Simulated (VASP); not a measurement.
# Ga12O19 (a cell with a defect) in VASP: single point with PBE

Aim: the single point of Ga12O19 (a cell with a defect) with PBE.

Program: VASP 6.6.1. These are calculated values, not measurements. Logs are shortened: lines on timing, memory, paths and dates and some standing lists are left out, and cuts for length are marked.

## (1) The cell of the first run

The cell holds a defect, 31 atoms: a = 9.250 Å, b = 5.877 Å, c = 6.416 Å, α = 103.29°, β = 103.90°, γ = 90.00°.

## (2) Single point, PBE

The input, INCAR:

```
ALGO = Normal
EDIFF = 1E-6
ENCUT = 520
GGA = PE
GGA_COMPAT = False
ISIF = 2
ISMEAR = -1
ISYM = -1
LASPH = True
LCHARG = False
LREAL = Auto
LWAVE = False
NBANDS = 156
NELM = 120
PREC = Accurate
SIGMA = 0.01
```

The input, KPOINTS:

```
explicit points
1
Reciprocal
  0.25000000   0.25000000   0.25000000 1
```

The input, POSCAR:

```
Ga12O19
1.0
    0.0000000000      9.2496621800      0.0000000000
   -1.3977182400      0.0000000000      5.7085775500
    6.2279771500     -1.5416103600      0.0067278600
Ga O
12 19
Direct
    0.1140785232      0.6730281135      0.6813192419
    0.2220750927      0.3227428465      0.3049159491
    0.2995354334      0.1932123255      0.8061191091
    0.0238231924      0.7856143781      0.1787192726
    0.4462555808      0.6781748294      0.6815531314
    0.5473280297      0.3139294469      0.3043177373
    0.6338425522      0.1981022810      0.8125564769
    0.3597523111      0.7939645216      0.1733027703
    0.7714988625      0.6694432603      0.6807860648
    0.8795194247      0.3190156648      0.3043074770
    0.9697320671      0.2062537560      0.8067109939
    0.6941208488      0.7988922474      0.1796487429
    0.1649195340      0.7327731129      0.0068162334
    0.1642752654      0.2543307728      0.9801125812
    0.2721806154      0.4257919059      0.6428321776
    0.0580675761      0.5535867866      0.3415496393
    0.0498367787      0.1153874666      0.2765662309
    0.2795537963      0.8765890869      0.6709738098
    0.4994930403      0.7399188591      0.0053229299
    0.4941171495      0.2525691285      0.9804816766
    0.6033225342      0.4297622955      0.6453178139
    0.3904095919      0.5623060685      0.3404056241
    0.3848830462      0.1082170076      0.3196885341
    0.6086567950      0.8839278280      0.6661026443
    0.8292812826      0.7377204370      0.0054512581
    0.8287171729      0.2593208775      0.9787154599
    0.9357706415      0.4383342900      0.6438470688
    0.7214824915      0.5663393363      0.3428994309
    0.7140555648      0.1155527737      0.3146662507
    0.9436441298      0.8765913609      0.7085813946
    0.9968469274      0.9959815408      0.4924501957
```

Potentials or basis: VASP PAW PBE potentials, release 64 (Ga_d, O).

The run is started by

```console
$ cat potpaw_PBE.64/Ga_d/POTCAR potpaw_PBE.64/O/POTCAR > POTCAR
$ mpirun -np 1 vasp_std > vasp.out
```

OUTCAR:

```text
EDIFF = 1E-6
   ENCUT = 520
   GGA = PE
   ISIF = 2
   ISMEAR = -1
   ISYM = -1
   LASPH = True
   LREAL = Auto
   NELM = 120
   PREC = Accurate

 ion  position               nearest neighbor table
   1  0.114  0.673  0.681-  18 1.97  13 1.97  30 2.00  16 2.07  15 2.08  27 2.08
   2  0.222  0.323  0.305-  17 1.95  23 1.96  14 1.97  22 2.03  15 2.05  16 2.05
   3  0.300  0.193  0.806-  14 1.85  18 1.85  20 1.86  15 1.89
   4  0.024  0.786  0.179-  25 1.86  16 1.88  13 1.88  17 1.89  31 2.18
   5  0.446  0.678  0.682-  18 1.93  19 1.96  24 1.96  22 2.07  21 2.07  15 2.12
   6  0.547  0.314  0.304-  29 1.93  20 1.96  23 1.96  21 2.07  22 2.07  28 2.12
   7  0.634  0.198  0.813-  26 1.85  24 1.86  20 1.86  21 1.90
   8  0.360  0.794  0.173-  13 1.85  23 1.86  19 1.86  22 1.90
   9  0.771  0.669  0.681-  30 1.95  24 1.96  25 1.97  21 2.03  28 2.05  27 2.06
  10  0.880  0.319  0.304-  29 1.97  26 1.97  17 2.00  27 2.06  28 2.08  16 2.08
  11  0.970  0.206  0.807-  14 1.86  27 1.88  26 1.88  30 1.89  31 2.18
  12  0.694  0.799  0.180-  25 1.85  29 1.85  19 1.86  28 1.89
  13  0.165  0.733  0.007-   8 1.85   4 1.88   1 1.97
  14  0.164  0.254  0.980-   3 1.85  11 1.86   2 1.97
  15  0.272  0.426  0.643-   3 1.89   2 2.05   1 2.08   5 2.12
  16  0.058  0.554  0.342-   4 1.88   2 2.05   1 2.07  10 2.08
  17  0.050  0.115  0.277-  31 1.85   4 1.89   2 1.95  10 2.00
  18  0.280  0.877  0.671-   3 1.85   5 1.93   1 1.97
  19  0.499  0.740  0.005-   8 1.86  12 1.86   5 1.96
  20  0.494  0.253  0.980-   7 1.86   3 1.86   6 1.96
  21  0.603  0.430  0.645-   7 1.90   9 2.03   6 2.07   5 2.07
  22  0.390  0.562  0.340-   8 1.90   2 2.03   5 2.07   6 2.07
  23  0.385  0.108  0.320-   8 1.86   2 1.96   6 1.96
  24  0.609  0.884  0.666-   7 1.86   9 1.96   5 1.96
  25  0.829  0.738  0.005-  12 1.85   4 1.86   9 1.97
  26  0.829  0.259  0.979-   7 1.85  11 1.88  10 1.97
  27  0.936  0.438  0.644-  11 1.88   9 2.06  10 2.06   1 2.08
  28  0.721  0.566  0.343-  12 1.89   9 2.05  10 2.08   6 2.12
  29  0.714  0.116  0.315-  12 1.85   6 1.93  10 1.97
  30  0.944  0.877  0.709-  31 1.85  11 1.89   9 1.95   1 2.00
  31  0.997  0.996  0.492-  17 1.85  30 1.85   4 2.18  11 2.18

IMPORTANT INFORMATION: All symmetrisations will be switched off!
NOSYMM: (Re-)initialisation of all symmetry stuff for point group C_1.

----------------------------------------------------------------------------------------

                                     Primitive cell

  volume of cell :     328.9392

  direct lattice vectors                    reciprocal lattice vectors
     0.000000000  9.249662180  0.000000000     0.026753887  0.108112056  0.006550563
    -1.397718240  0.000000000  5.708577550    -0.000189185  0.000000000  0.175128666
     6.227977150 -1.541610360  0.006727860     0.160523321  0.000000000  0.039303377

  length of vectors
     9.249662180  5.877199497  6.415941641     0.111565663  0.175128768  0.165264914

  position of ions in fractional coordinates (direct lattice)
     0.114078523  0.673028114  0.681319242
     0.222075093  0.322742846  0.304915949
     0.299535433  0.193212325  0.806119109
     0.023823192  0.785614378  0.178719273
     0.446255581  0.678174829  0.681553131
     0.547328030  0.313929447  0.304317737
[... 23 lines left out ...]
     0.943644130  0.876591361  0.708581395
     0.996846927  0.995981541  0.492450196

  ion indices of the primitive-cell ions
   primitive index   ion index
                 1           1
                 2           2
                 3           3
                 4           4
                 5           5
                 6           6
[... 23 lines left out ...]
                30          30
                31          31

----------------------------------------------------------------------------------------

 KPOINTS: explicit points

Read explicit list of k-points.

 Found      1 k-points:

 Following reciprocal coordinates:
            Coordinates               Weight
  0.250000  0.250000  0.250000      1.000000
   k-points           NKPTS =      1   k-points in BZ     NKDIM =      1   number of bands    NBANDS=    156
   number of dos      NEDOS =    301   number of ions     NIONS =     31
   total plane-waves  NPLWV = 161280
   dimension x,y,z NGX =    70 NGY =   48 NGZ =   48
   dimension x,y,z NGXF=   140 NGYF=   96 NGZF=   96
   ions per type =              12  19
   NGX,Y,Z   is equivalent  to a cutoff of  12.58, 13.58, 12.44 a.u.
   NGXF,Y,Z  is equivalent  to a cutoff of  25.16, 27.16, 24.87 a.u.
 SYSTEM =  unknown system
   PREC   = accura    normal or accurate (medium, high low for compatibility)
   ISTART =      0    job   : 0-new  1-cont  2-samecut
   ICHARG =      2    charge: 1-file 2-atom 10-const
   ISPIN  =      1    spin polarized calculation?
   LNONCOLLINEAR =      F non collinear calculations
   LSORBIT =      F    spin-orbit coupling
   LASPH  =      T    aspherical Exc in radial PAW
   ENCUT  =  520.0 eV  38.22 Ry    6.18 a.u.  17.20 10.93 11.93*2*pi/ulx,y,z
   NELM   =    120;   NELMIN=  2; NELMDL= -5     # of ELM steps
   EDIFF  = 0.1E-05   stopping-criterion for ELM
   LREAL  =      T    real-space projection
   EDIFFG = 0.1E-04   stopping-criterion for IOM
   NSW    =      0    number of steps for IOM
   IBRION =     -1    ionic relax: 0-MD 1-quasi-New 2-CG
   NFREE  =      0    steps in history (QN), initial steepest desc. (CG)
   ISIF   =      2    stress and relaxation
   ISYM   =     -1    0-nonsym 1-usesym 2-fastsym
   POTIM  = 0.5000    time-step for ionic-motion
   TEBEG  =    0.0;   TEEND  =   0.0 temperature during run
   PSTRESS=    0.0 pullay stress
   NELECT =     270.0000    total number of electrons
   NUPDOWN=      -1.0000    fix difference up-down
   EMIN   =  10.00;   EMAX   =-10.00  energy-range for DOS
   EFERMI =   0.00;   METHOD = LEGACY
   ISMEAR =    -1;   SIGMA  =   0.01  broadening in eV -4-tet -1-fermi 0-gaus
   EFERMI_NEDOS =   21; number of points for ismear=-14 and -15
   IALGO  =     38    algorithm
   IMIX   =      4    mixing-type and parameters
     AMIX     =   0.40;   BMIX     =  1.00
     AMIX_MAG =   1.60;   BMIX_MAG =  1.00
  volume/ion in A,a.u.               =      10.61        71.61
  Fermi-wavevector in a.u.,A,eV,Ry     =   1.532819  2.896608 31.967351  2.349534
  Thomas-Fermi vector in A             =   2.639972
   LORBIT       =      0    0 simple, 1 ext, 2 COOP (PROOUT), +10 PAW based schemes
   GGA     = PE    functional components
   LHFCALC =     F    Hartree Fock is set to
   AEXX    =    0.0000 exact exchange contribution
   IVDW    =     0    specifies the selected vdW correction
   LEPSILON=     F    determine dielectric tensor
   LRPA    =     F    only Hartree local field effects (RPA)
 non-spin polarized calculation
  energy-cutoff  :      520.00
  volume of cell :      328.94
 maximum number of plane-waves:      8866
 NGX is ok and might be reduce to    70

 number of electron     270.0000043 magnetization

 Free energy of the ion-electron system (eV)
  ---------------------------------------------------
  ext. energy  EPLUGINS =         0.00000000
  ---------------------------------------------------
  free energy    TOTEN  =      -181.58905426 eV

  energy without entropy =     -181.58905426  energy(sigma->0) =     -181.58905426

 E-fermi :   4.1687     XC(G=0): -11.5193

 val. band max:        3.8550675859   @ k =   0.2500   0.2500   0.2500
 cond. band min:       6.6010473052   @ k =   0.2500   0.2500   0.2500
 fundamental gap:      2.7459797193
 Fermi energy:         4.1687371466

 k-point     1 :       0.2500    0.2500    0.2500
  band No.  band energies     occupation
      1     -15.3070      2.00000
      2     -14.7285      2.00000
      3     -14.5005      2.00000
      4     -14.3526      2.00000
      5     -14.1528      2.00000
      6     -13.9780      2.00000
[... 139 lines left out ...]
    146      10.5043      0.00000
    147      10.8637      0.00000
 [bands above 147 left out]

------------------------ aborting loop because EDIFF is reached ----------------------------------------

  FORCE on cell =-STRESS in cart. coord.  units (eV):
  Direction    XX          YY          ZZ          XY          YZ          ZX
  --------------------------------------------------------------------------------------
  -------------------------------------------------------------------------------------
  Total        5.3082087      7.6526998     12.9829294      1.7801158     -0.0878539     -3.9353895
  in kB       25.8549041     37.2743106     63.2364724      8.6704813     -0.4279133    -19.1682589
  external PRESSURE =      42.1218957 kB  Pullay stress =       0.0000000 kB

 VOLUME and BASIS-vectors are now :
 -----------------------------------------------------------------------------
  energy-cutoff  :      520.00
  volume of cell :      328.94
      direct lattice vectors                 reciprocal lattice vectors
     0.000000000  9.249662180  0.000000000     0.026753887  0.108112056  0.006550563
    -1.397718240  0.000000000  5.708577550    -0.000189185  0.000000000  0.175128666
     6.227977150 -1.541610360  0.006727860     0.160523321  0.000000000  0.039303377

 POSITION                                       TOTAL-FORCE (eV/Angst)
 -----------------------------------------------------------------------------------
      3.30254      0.00486      3.84662         0.006148      0.003363      0.006247
      1.44791      1.58406      1.84445        -0.007041     -0.002321     -0.004143
      4.75044      1.52788      1.10839        -0.009836      0.002114     -0.000159
      0.01499     -0.05516      4.48594        -0.004847      0.006281     -0.024074
      3.29680      3.07702      3.87600         0.005032     -0.001061     -0.001989
      1.45650      4.59346      1.79414        -0.008515      0.004518     -0.001031
[... 23 lines left out ...]
      3.18780      7.63603      5.00886        -0.006301     -0.004871     -0.000122
      1.67487      8.46133      5.68895        -0.005636      0.000757      0.003248
 -----------------------------------------------------------------------------------
    total drift:                                0.000046     -0.018135      0.008684

  FREE ENERGIE OF THE ION-ELECTRON SYSTEM (eV)
  ---------------------------------------------------
  free  energy   TOTEN  =      -181.5890542578 eV

  energy  without entropy=     -181.5890542578  energy(sigma->0) =     -181.58905426
```

Run time: 3.2 min. Hardware: 1 thread of Intel Xeon Platinum 8259CL at 2.50GHz (Skylake/Cascade Lake), shared host; peak memory 0.37 GiB.

What came out:

```yaml
Free_energy: -181.5891 eV
Pressure: 4.2 GPa
Largest_force: 0.028 eV/Å
Band_gap_on_the_k_mesh: 2.75 eV
```

Forces on the atoms (eV/Å):
```
Ga   0.006  0.003  0.006
Ga  -0.007 -0.002 -0.004
Ga  -0.010  0.002  0.000
Ga  -0.005  0.006 -0.024
Ga   0.005 -0.001 -0.002
Ga  -0.009  0.005 -0.001
Ga  -0.009 -0.005 -0.002
Ga   0.006  0.003  0.011
Ga   0.004  0.009 -0.002
Ga  -0.009 -0.002 -0.002
Ga   0.006  0.005  0.019
Ga   0.007 -0.004  0.007
O   -0.007  0.001 -0.006
O    0.011  0.002  0.003
O    0.009  0.002 -0.005
O    0.002 -0.005  0.006
O    0.017  0.007  0.001
O   -0.021 -0.002  0.009
O   -0.007  0.000 -0.010
O    0.007  0.001  0.004
O    0.009 -0.009 -0.009
O   -0.003 -0.001  0.008
O    0.023  0.002 -0.015
O   -0.025  0.000  0.013
O   -0.011 -0.002 -0.006
O    0.007 -0.002  0.010
O    0.006 -0.005 -0.004
O   -0.007 -0.005  0.006
O    0.017  0.002 -0.013
O   -0.006 -0.005  0.000
O   -0.006  0.001  0.003
```

Stress tensor (GPa, compression positive):
```
 2.59  0.87 -1.92
 0.87  3.73 -0.04
-1.92 -0.04  6.32
```
